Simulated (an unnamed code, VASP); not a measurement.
## MgS: VASP beside the unnamed code

File INCAR:

```
SYSTEM = MgS
ALGO = Normal
EDIFF = 1E-7
ENCUT = 520
GGA = PE
ISIF = 2
ISMEAR = -1
LASPH = .TRUE.
LCHARG = .FALSE.
LREAL = .FALSE.
LWAVE = .FALSE.
NBANDS = 11
NELM = 60
PREC = Accurate
SIGMA = 0.02
```

Contents of KPOINTS:

```
k-points
0
G
  8 8 8
  0 0 0
```

POSCAR

```
MgS
1.0
    0.0000000000      2.6015179370      2.7178057888
    2.6015179370      0.0000000000      2.7178057888
    2.6015179370      2.6015179370      0.0000000000
Mg S
1 1
Direct
    0.0000000000      0.0000000000      0.0000000000
    0.5000000000      0.5000000000      0.5000000000
```

Input for the unnamed code:

```yaml
crystal:
  lattice:
    - [0.0, 2.601517937, 2.7178057888]
    - [2.601517937, 0.0, 2.7178057888]
    - [2.601517937, 2.601517937, 0.0]
  atoms:
    - { symbol: Mg, position: [0.0, 0.0, 0.0] }
    - { symbol: S, position: [0.5, 0.5, 0.5] }
kpoints:
  mp_grid: { grid: [8, 8, 8] }
  band_path:
    path:
      - [0.0, 0.0, 0.0]
      - [0.5, 0.0, 0.5]
      - [0.625, 0.25, 0.625]
      - [0.375, 0.375, 0.75]
      - [0.5, 0.5, 0.5]
      - [0.5, 0.25, 0.75]
    npoints: 1
hamiltonian:
  xc: pbe
scf:
  occupations: { method: fermi_dirac, width: 0.02 }
  n_extra_bands: 4
output:
  forces: true
  stress: true
  eigenvalues: true
```

Change from the starting cell: uniaxial_z strain +4.5%.

Alike in both runs: task single point; functional PBE; k mesh 8 × 8 × 8; occupations fermi-dirac, width 0.02 eV; no spin polarisation.

```csv
,VASP,unnamed code
version,VASP 6.6.1,unnamed code
potentials or method,"VASP PAW PBE potentials, release 64 (Mg, S)","plane waves, PAW"
plane-wave cutoff (eV),520,420
valence electrons in the cell,8,16
```

|  | VASP | unnamed code | unnamed code less VASP |
| --- | --- | --- | --- |
| gap on the k mesh at the Fermi level (eV) | 2.51 | 2.53 | +0.016 |
| pressure (GPa) | -2.0 | -1.7 | +0.28 |
| traceless stress, the component that is largest in VASP (GPa) | -2.22 | -2.24 | -0.020 |

With one functional, cell and mesh, what is left measures potentials, basis and numerics. VASP's potentials hold 8 valence electrons a cell and the unnamed code's 16, so a difference there can come from the potentials and not from the codes.

Cost of the runs:

- unnamed code: 1.2 s of wall time on 4 threads (processor not recorded), started by `dft run input.yaml --threads 4 --pin off --max-ram 3686MiB --backend cpu --events-out ev --progress --plain --runs-dir out`.

Each run was timed once on a host shared with other jobs, which can slow it. A run may also have computed things that aren't shown. The unnamed code was a development build. These times show the scale of the cost.
